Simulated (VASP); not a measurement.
In2S:

```
In S
1.0
     3.49386    0.00000    0.00000
    -1.74693    3.02577    0.00000
     0.00000    0.00000    6.47489
In S
2 1
Direct
  0.66667 0.33333 0.75873
  0.33333 0.66667 0.24127
  0.00000 0.00000 0.00000
```

The cell was generated, and may not be a known phase.

| Quantity | Value |
| --- | --- |
| Program | VASP 6.6.1 |
| Task | relaxation of cell and atoms |
| Functional | PBE |
| Potentials or basis | VASP PAW PBE potentials, release 64 (In_d, S) |
| Cutoff | 500 eV |
| k mesh | 5 × 5 × 2 |
| Occupations | gaussian, width 0.15 eV |
| Spin | no spin polarisation |

At the start: pressure 17.7 GPa; volume 22.82 Å³/atom.

Problem. How do energy, volume and symmetry change on relaxing?

Solution. Over 12 steps the energy falls by 408.9 meV/atom and the volume is 28.10 Å³/atom (+23.2 %); space group P-3m1 (No. 164, to 0.1 Å) before and after.

Step by step:
```csv
step,energy change (eV),largest force (eV/Å),pressure (GPa),volume (Å³)
1,0.0000,3.2462,17.75,68.45
2,-0.9260,0.8448,-3.20,96.65
3,-1.0964,0.0339,0.05,86.26
4,-1.1167,0.1161,0.02,86.56
5,-1.1512,0.3104,0.11,87.28
6,-1.1625,0.4234,0.64,87.88
7,-1.1807,0.1844,-0.62,90.26
8,-1.1808,0.1706,-0.69,90.42
9,-1.1939,0.1375,-0.69,89.16
10,-1.2231,0.0312,-0.60,85.42
11,-1.1601,0.4856,1.38,78.01
12,-1.2267,0.0327,-0.33,84.31
```

Final structure:
```yaml
crystal:
  lattice:
    - [4.15182, 0.00000, 0.00000]
    - [-2.07591, 3.59558, 0.00000]
    - [0.00000, 0.00000, 5.64781]
  atoms:
    - { symbol: In, position: [0.66667, 0.33333, 0.71459] }
    - { symbol: In, position: [0.33333, 0.66667, 0.28541] }
    - { symbol: S, position: [0.00000, 0.00000, 0.00000] }
```

Caveat: the k points lie up to 0.56 Å⁻¹ apart in the final cell, too coarse for converged energies and pressures of a metal; the volume moved by over 15 % at a fixed basis, so the end points are rough; the relaxation stopped at a loose force limit of 0.08 eV/Å, so its end isn't a converged minimum.

Time and hardware: the PBE cell relaxation behind this (3 atoms in its input) took 2.9 min of wall time on one MPI rank of Intel Xeon 8481C. Command: `mpirun -np 1 vasp_std > vasp.out`. The host was shared with other jobs, which can slow a run.
